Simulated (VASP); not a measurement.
# CdSe (F-43m) in VASP: single point with r2SCAN

Aim: the single point of CdSe with r2SCAN.

Program: VASP 6.6.1. These are calculated values, not measurements. Logs are shortened: lines on timing, memory, paths and dates and some standing lists are left out, and cuts for length are marked.

## Step 1: The cell of the first run

Symmetry: F-43m, No. 216, cubic system. Conventional cell: a = 6.050 Å, b = 6.050 Å, c = 6.050 Å, α = 90.00°, β = 90.00°, γ = 90.00°. Cd (site symmetry -43m) has 4 Se at 2.62 Å within 3.5 Å. Se (site symmetry -43m) has 4 Cd at 2.62 Å within 3.5 Å.

## Step 2: Single point, r2SCAN

The input, POSCAR:

```
CdSe
1.0
    0.0000000000      3.0250000000      3.0250000000
    3.0250000000      0.0000000000      3.0250000000
    3.0250000000      3.0250000000      0.0000000000
Cd Se
1 1
Direct
    0.0000000000      0.0000000000      0.0000000000
    0.2500000000      0.2500000000      0.2500000000
```

The input, INCAR.step1:

```
SYSTEM = CdSe
PREC = Accurate ; ENCUT = 550
ISMEAR = 0 ; SIGMA = 0.1
LREAL = .FALSE. ; LASPH = .TRUE.
NELM = 120 ; NBANDS = 16
GGA = PE ; ALGO = Normal
EDIFF = 1E-5 ; LWAVE = .TRUE.
LCHARG = .FALSE. ; GGA_COMPAT = .FALSE.
```

The input, INCAR.step2:

```
SYSTEM = CdSe
PREC = Accurate ; ENCUT = 550
EDIFF = 1E-6 ; ISMEAR = 0
SIGMA = 0.1 ; LREAL = .FALSE.
LASPH = .TRUE. ; NELM = 120
ALGO = Normal ; ISIF = 2
LWAVE = .FALSE. ; LCHARG = .FALSE.
METAGGA = R2SCAN ; LMIXTAU = .TRUE.
NBANDS = 16 ; ISTART = 1
GGA_COMPAT = .FALSE.
```

The input, KPOINTS:

```
Automatic mesh
0
G
  6 6 6
  0 0 0
```

Potentials or basis: VASP PAW PBE potentials, release 64 (Cd, Se).

Launch:

```sh
> cat potpaw_PBE.64/Cd/POTCAR potpaw_PBE.64/Se/POTCAR > POTCAR
> cp INCAR.step1 INCAR
> mpirun -np 1 vasp_std > vasp.out
> cp INCAR.step2 INCAR
> mpirun -np 1 vasp_std > vasp.out
```

OUTCAR:

```text
SYSTEM = CdSe
   PREC = Accurate
   ENCUT = 550
   EDIFF = 1E-6
   ISMEAR = 0
   LREAL = .FALSE.
   LASPH = .TRUE.
   NELM = 120
   ISIF = 2
   METAGGA = R2SCAN
   ISTART = 1

 ion  position               nearest neighbor table
   1  0.000  0.000  0.000-   2 2.62   2 2.62   2 2.62   2 2.62
   2  0.250  0.250  0.250-   1 2.62   1 2.62   1 2.62   1 2.62

  LATTYP: Found a face centered cubic cell.
 ALAT       =     6.0500000000

  Lattice vectors:

 A1 = (   0.0000000000,   3.0250000000,   3.0250000000)
 A2 = (   3.0250000000,   0.0000000000,   3.0250000000)
 A3 = (   3.0250000000,   3.0250000000,   0.0000000000)

Analysis of symmetry for initial positions (statically):
=====================================================================
 Subroutine PRICEL returns:
 Original cell was already a primitive cell.

 Routine SETGRP: Setting up the symmetry group for a
 face centered cubic supercell.

 Subroutine GETGRP returns: Found 24 space group operations
 (whereof 24 operations were pure point group operations)
 out of a pool of 48 trial point group operations.

The static configuration has the point symmetry T_d .

Analysis of symmetry for dynamics (positions and initial velocities):
=====================================================================
 Subroutine PRICEL returns:
 Original cell was already a primitive cell.

 Routine SETGRP: Setting up the symmetry group for a
 face centered cubic supercell.

 Subroutine GETGRP returns: Found 24 space group operations
 (whereof 24 operations were pure point group operations)
 out of a pool of 48 trial point group operations.

The dynamic configuration has the point symmetry T_d .

 Subroutine INISYM returns: Found 24 space group operations
 (whereof 24 operations are pure point group operations),
 and found     1 'primitive' translations

----------------------------------------------------------------------------------------

                                     Primitive cell

  volume of cell :      55.3613

  direct lattice vectors                    reciprocal lattice vectors
     0.000000000  3.025000000  3.025000000    -0.165289256  0.165289256  0.165289256
     3.025000000  0.000000000  3.025000000     0.165289256 -0.165289256  0.165289256
     3.025000000  3.025000000  0.000000000     0.165289256  0.165289256 -0.165289256

  length of vectors
     4.277996026  4.277996026  4.277996026     0.286289390  0.286289390  0.286289390

  position of ions in fractional coordinates (direct lattice)
     0.000000000  0.000000000  0.000000000
     0.250000000  0.250000000  0.250000000

  ion indices of the primitive-cell ions
   primitive index   ion index
                 1           1
                 2           2

----------------------------------------------------------------------------------------

 KPOINTS: Automatic mesh

Automatic generation of k-mesh.
 Grid dimensions read from file:
 generate k-points for:    6    6    6

 Generating k-lattice:

  Cartesian coordinates                     Fractional coordinates (reciprocal lattice)
    -0.027548209  0.027548209  0.027548209     0.166666667  0.000000000  0.000000000
     0.027548209 -0.027548209  0.027548209     0.000000000  0.166666667  0.000000000
     0.027548209  0.027548209 -0.027548209     0.000000000  0.000000000  0.166666667

  Length of vectors
     0.047714898  0.047714898  0.047714898

  Shift w.r.t. Gamma in fractional coordinates (k-lattice)
     0.000000000  0.000000000  0.000000000

 Subroutine IBZKPT returns following result:
 ===========================================

 Found     16 irreducible k-points:

 Following reciprocal coordinates:
            Coordinates               Weight
  0.000000  0.000000  0.000000      1.000000
  0.166667  0.000000  0.000000      8.000000
  0.333333  0.000000  0.000000      8.000000
  0.500000  0.000000  0.000000      4.000000
  0.166667  0.166667  0.000000      6.000000
  0.333333  0.166667  0.000000     24.000000
[... 8 lines left out ...]
 -0.333333  0.333333  0.166667     24.000000
 -0.333333  0.500000  0.166667     12.000000
   k-points           NKPTS =     16   k-points in BZ     NKDIM =     16   number of bands    NBANDS=     16
   number of dos      NEDOS =    301   number of ions     NIONS =      2
   total plane-waves  NPLWV =  46656
   dimension x,y,z NGX =    36 NGY =   36 NGZ =   36
   dimension x,y,z NGXF=    72 NGYF=   72 NGZF=   72
   ions per type =               1   1
   NGX,Y,Z   is equivalent  to a cutoff of  13.99, 13.99, 13.99 a.u.
   NGXF,Y,Z  is equivalent  to a cutoff of  27.98, 27.98, 27.98 a.u.
 SYSTEM =  CdSe
   PREC   = accura    normal or accurate (medium, high low for compatibility)
   ISTART =      1    job   : 0-new  1-cont  2-samecut
   ICHARG =      0    charge: 1-file 2-atom 10-const
   ISPIN  =      1    spin polarized calculation?
   LNONCOLLINEAR =      F non collinear calculations
   LSORBIT =      F    spin-orbit coupling
   LASPH  =      T    aspherical Exc in radial PAW
   ENCUT  =  550.0 eV  40.42 Ry    6.36 a.u.   8.18  8.18  8.18*2*pi/ulx,y,z
   NELM   =    120;   NELMIN=  2; NELMDL=  0     # of ELM steps
   EDIFF  = 0.1E-05   stopping-criterion for ELM
   LREAL  =      F    real-space projection
   EDIFFG = 0.1E-04   stopping-criterion for IOM
   NSW    =      0    number of steps for IOM
   IBRION =     -1    ionic relax: 0-MD 1-quasi-New 2-CG
   NFREE  =      0    steps in history (QN), initial steepest desc. (CG)
   ISIF   =      2    stress and relaxation
   ISYM   =      2    0-nonsym 1-usesym 2-fastsym
   POTIM  = 0.5000    time-step for ionic-motion
   TEBEG  =    0.0;   TEEND  =   0.0 temperature during run
   PSTRESS=    0.0 pullay stress
   NELECT =      18.0000    total number of electrons
   NUPDOWN=      -1.0000    fix difference up-down
   EMIN   =  10.00;   EMAX   =-10.00  energy-range for DOS
   EFERMI =   0.00;   METHOD = LEGACY
   ISMEAR =     0;   SIGMA  =   0.10  broadening in eV -4-tet -1-fermi 0-gaus
   EFERMI_NEDOS =   21; number of points for ismear=-14 and -15
   IALGO  =     38    algorithm
   IMIX   =      4    mixing-type and parameters
     AMIX     =   0.40;   BMIX     =  1.00
     AMIX_MAG =   1.60;   BMIX_MAG =  1.00
  volume/ion in A,a.u.               =      27.68       186.80
  Fermi-wavevector in a.u.,A,eV,Ry     =   1.125720  2.127302 17.241915  1.267245
  Thomas-Fermi vector in A             =   2.262398
   LORBIT       =      0    0 simple, 1 ext, 2 COOP (PROOUT), +10 PAW based schemes
   METAGGA = R2SCAN    functional components
   LHFCALC =     F    Hartree Fock is set to
   AEXX    =    0.0000 exact exchange contribution
   IVDW    =     0    specifies the selected vdW correction
   LEPSILON=     F    determine dielectric tensor
   LRPA    =     F    only Hartree local field effects (RPA)
 non-spin polarized calculation
 Gauss-broadening in eV      SIGMA  =   0.10
  energy-cutoff  :      550.00
  volume of cell :       55.36
 maximum number of plane-waves:      1640
 NGX is ok and might be reduce to    36

 number of electron      18.0000002 magnetization

 Free energy of the ion-electron system (eV)
  ---------------------------------------------------
  ext. energy  EPLUGINS =         0.00000000
  ---------------------------------------------------
  free energy    TOTEN  =       -35.89261318 eV

  energy without entropy =      -35.89261318  energy(sigma->0) =      -35.89261318

 E-fermi :   1.2635     XC(G=0):  -9.5044

 val. band max:        0.7754996768   @ k =   0.0000   0.0000   0.0000
 cond. band min:       1.8967787395   @ k =   0.0000   0.0000   0.0000
 fundamental gap:      1.1212790626
 Fermi energy:         1.2635373833

 k-point     1 :       0.0000    0.0000    0.0000
  band No.  band energies     occupation
      1     -12.3399      2.00000
      2      -7.4485      2.00000
      3      -7.4485      2.00000
      4      -7.4485      2.00000
      5      -7.0270      2.00000
      6      -7.0270      2.00000
[... 8 lines left out ...]
     15      12.4636      0.00000
     16      12.4636      0.00000

 k-point     2 :       0.1667    0.0000    0.0000
  band No.  band energies     occupation
      1     -12.2425      2.00000
      2      -7.4167      2.00000
      3      -7.4167      2.00000
      4      -7.3516      2.00000
      5      -7.0278      2.00000
      6      -7.0278      2.00000
[... 8 lines left out ...]
     15      11.4333      0.00000
     16      11.8589      0.00000

 k-point     3 :       0.3333    0.0000    0.0000
  band No.  band energies     occupation
      1     -12.0447      2.00000
      2      -7.3630      2.00000
      3      -7.3630      2.00000
      4      -7.0204      2.00000
      5      -7.0162      2.00000
      6      -7.0162      2.00000
[... 8 lines left out ...]
     15      11.9360      0.00000
     16      11.9360      0.00000

 k-point     4 :       0.5000    0.0000    0.0000
  band No.  band energies     occupation
      1     -11.9449      2.00000
      2      -7.3430      2.00000
      3      -7.3430      2.00000
      4      -7.0018      2.00000
      5      -7.0018      2.00000
      6      -6.7095      2.00000
[... 8 lines left out ...]
     15      13.6470      0.00000
     16      13.6470      0.00000

 k-point     5 :       0.1667    0.1667    0.0000
  band No.  band energies     occupation
      1     -12.2103      2.00000
      2      -7.3840      2.00000
      3      -7.3840      2.00000
      4      -7.3655      2.00000
      5      -7.0448      2.00000
      6      -7.0111      2.00000
[... 8 lines left out ...]
     15      12.7095      0.00000
     16      13.2291      0.00000

 k-point     6 :       0.3333    0.1667    0.0000
  band No.  band energies     occupation
      1     -12.0466      2.00000
      2      -7.3460      2.00000
      3      -7.3215      2.00000
      4      -7.1602      2.00000
      5      -7.0023      2.00000
      6      -6.9974      2.00000
[... 8 lines left out ...]
     15      12.9094      0.00000
     16      13.1989      0.00000

 k-point     7 :       0.5000    0.1667    0.0000
  band No.  band energies     occupation
      1     -11.9149      2.00000
      2      -7.3209      2.00000
      3      -7.2959      2.00000
      4      -7.0517      2.00000
      5      -6.9969      2.00000
      6      -6.6928      2.00000
[... 8 lines left out ...]
     15      13.3082      0.00000
     16      13.7445      0.00000

 k-point     8 :      -0.3333    0.1667    0.0000
  band No.  band energies     occupation
      1     -11.9476      2.00000
      2      -7.3214      2.00000
      3      -7.3193      2.00000
      4      -7.0301      2.00000
      5      -7.0271      2.00000
      6      -6.7891      2.00000
[... 8 lines left out ...]
     15      12.4830      0.00000
     16      13.6238      0.00000

 k-point     9 :      -0.1667    0.1667    0.0000
  band No.  band energies     occupation
      1     -12.1117      2.00000
      2      -7.3797      2.00000
      3      -7.3567      2.00000
      4      -7.1981      2.00000
      5      -7.0419      2.00000
      6      -7.0003      2.00000
[... 8 lines left out ...]
     15      12.0618      0.00000
     16      13.4982      0.00000

 k-point    10 :       0.3333    0.3333    0.0000
  band No.  band energies     occupation
      1     -11.9498      2.00000
      2      -7.2402      2.00000
      3      -7.2402      2.00000
      4      -7.2208      2.00000
      5      -6.9794      2.00000
      6      -6.9197      2.00000
[... 8 lines left out ...]
     15      13.3520      0.00000
     16      15.6858      0.00000

 k-point    11 :       0.5000    0.3333    0.0000
  band No.  band energies     occupation
      1     -11.8528      2.00000
      2      -7.2556      2.00000
      3      -7.2024      2.00000
      4      -7.1388      2.00000
      5      -6.9795      2.00000
      6      -6.6577      2.00000
[... 8 lines left out ...]
     15      14.0124      0.00000
     16      14.7879      0.00000

 k-point    12 :      -0.3333    0.3333    0.0000
  band No.  band energies     occupation
      1     -11.8526      2.00000
      2      -7.2833      2.00000
      3      -7.2371      2.00000
      4      -7.0681      2.00000
      5      -7.0116      2.00000
      6      -6.5653      2.00000
[... 8 lines left out ...]
     15      12.2056      0.00000
     16      15.6525      0.00000

 k-point    13 :       0.5000    0.5000    0.0000
  band No.  band energies     occupation
      1     -11.8205      2.00000
      2      -7.2278      2.00000
      3      -7.1592      2.00000
      4      -7.1592      2.00000
      5      -6.9634      2.00000
      6      -6.6373      2.00000
[... 8 lines left out ...]
     15      13.8173      0.00000
     16      14.8603      0.00000

 k-point    14 :       0.5000    0.3333    0.1667
  band No.  band energies     occupation
      1     -11.9168      2.00000
      2      -7.2854      2.00000
      3      -7.2762      2.00000
      4      -7.1028      2.00000
      5      -6.9983      2.00000
      6      -6.7744      2.00000
[... 8 lines left out ...]
     15      13.7073      0.00000
     16      14.6318      0.00000

 k-point    15 :      -0.3333    0.3333    0.1667
  band No.  band energies     occupation
      1     -11.8526      2.00000
      2      -7.2755      2.00000
      3      -7.2478      2.00000
      4      -7.0616      2.00000
      5      -7.0154      2.00000
      6      -6.5639      2.00000
[... 8 lines left out ...]
     15      13.3854      0.00000
     16      14.5638      0.00000

 k-point    16 :      -0.3333    0.5000    0.1667
  band No.  band energies     occupation
      1     -11.8213      2.00000
      2      -7.2388      2.00000
      3      -7.2156      2.00000
      4      -7.0985      2.00000
      5      -6.9972      2.00000
      6      -6.5345      2.00000
[... 8 lines left out ...]
     15      14.3531      0.00000
     16      14.5116      0.00000

------------------------ aborting loop because EDIFF is reached ----------------------------------------

  FORCE on cell =-STRESS in cart. coord.  units (eV):
  Direction    XX          YY          ZZ          XY          YZ          ZX
  --------------------------------------------------------------------------------------
  -------------------------------------------------------------------------------------
  Total        0.9035399      0.9035399      0.9035399      0.0000000     -0.0000000      0.0000000
  in kB       26.1488001     26.1488001     26.1488001      0.0000000     -0.0000000      0.0000000
  external PRESSURE =      26.1488001 kB  Pullay stress =       0.0000000 kB

 VOLUME and BASIS-vectors are now :
 -----------------------------------------------------------------------------
  energy-cutoff  :      550.00
  volume of cell :       55.36
      direct lattice vectors                 reciprocal lattice vectors
     0.000000000  3.025000000  3.025000000    -0.165289256  0.165289256  0.165289256
     3.025000000  0.000000000  3.025000000     0.165289256 -0.165289256  0.165289256
     3.025000000  3.025000000  0.000000000     0.165289256  0.165289256 -0.165289256

 POSITION                                       TOTAL-FORCE (eV/Angst)
 -----------------------------------------------------------------------------------
      0.00000      0.00000      0.00000         0.000000      0.000000      0.000000
      1.51250      1.51250      1.51250        -0.000000     -0.000000     -0.000000
 -----------------------------------------------------------------------------------
    total drift:                                0.000000      0.000000      0.000000

  FREE ENERGIE OF THE ION-ELECTRON SYSTEM (eV)
  ---------------------------------------------------
  free  energy   TOTEN  =       -35.8926131812 eV

  energy  without entropy=      -35.8926131812  energy(sigma->0) =      -35.89261318
```

Run time: 2.4 min. Hardware: 1 thread of Intel Xeon 8481C, shared host; peak memory 0.22 GiB.

Results:

- Free energy: -35.8926 eV
- Pressure: 2.6 GPa
- Band gap on the k mesh: 1.12 eV

Caveat: the PAW data sets were made with another functional, which shifts forces and pressure a little.
